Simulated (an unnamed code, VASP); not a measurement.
**Ti3WN4 in VASP and in the unnamed code**

```
Ti W N
1.0
     4.26883    0.00000    0.00000
     0.00000    4.26883    0.00000
     0.00000    0.00000    4.26883
Ti W N
3 1 4
Direct
  0.00000 0.00000 0.50000
  0.50000 0.00000 0.00000
  0.00000 0.50000 0.00000
  0.50000 0.50000 0.50000
  0.50000 0.50000 0.00000
  0.00000 0.50000 0.50000
  0.50000 0.00000 0.50000
  0.00000 0.00000 0.00000
```

Alike in both runs: functional PBE; k mesh 10 × 10 × 10; occupations gaussian, width 0.1 eV; no spin polarisation.

The unnamed code relaxed the structure, and its values are those at the end. VASP's run is a single point on that final structure, the one shown.

|  | VASP | unnamed code |
| --- | --- | --- |
| version | VASP 6.6.1 | unnamed code |
| potentials or method | VASP PAW PBE potentials, release 64 (Ti_sv, W_sv, N) | scalar-relativistic, plane waves, PAW |
| plane-wave cutoff (eV) | 600 | 420 |
| valence electrons in the cell | 70 | 70 |

|  | VASP | unnamed code | unnamed code less VASP |
| --- | --- | --- | --- |
| gap on the k mesh at the Fermi level (eV) | none | none | - |
| pressure (GPa) | 0.6 | 0.0 | -0.59 |

A gap of «none» marks a metal or a gap that the smearing closes.

Neither program's run includes spin-orbit coupling.

How long it took:

|  | VASP | unnamed code |
| --- | --- | --- |
| wall time | not given | 42 s |
| run on | 1 core | 1 thread |
| processor | virtual AMD Turin | Arm Neoverse V1 |
| launch command | `mpirun -np 1 vasp_std > vasp.out` | `dft run input.yaml --threads 1 --pin off --max-ram 2560MiB --backend cpu --events-out ev --progress --plain --runs-dir out` |

Each run was timed once on a host shared with other jobs, which can slow it. The unnamed code's time covers its whole relaxation, of 3 steps. The unnamed code was a development build.
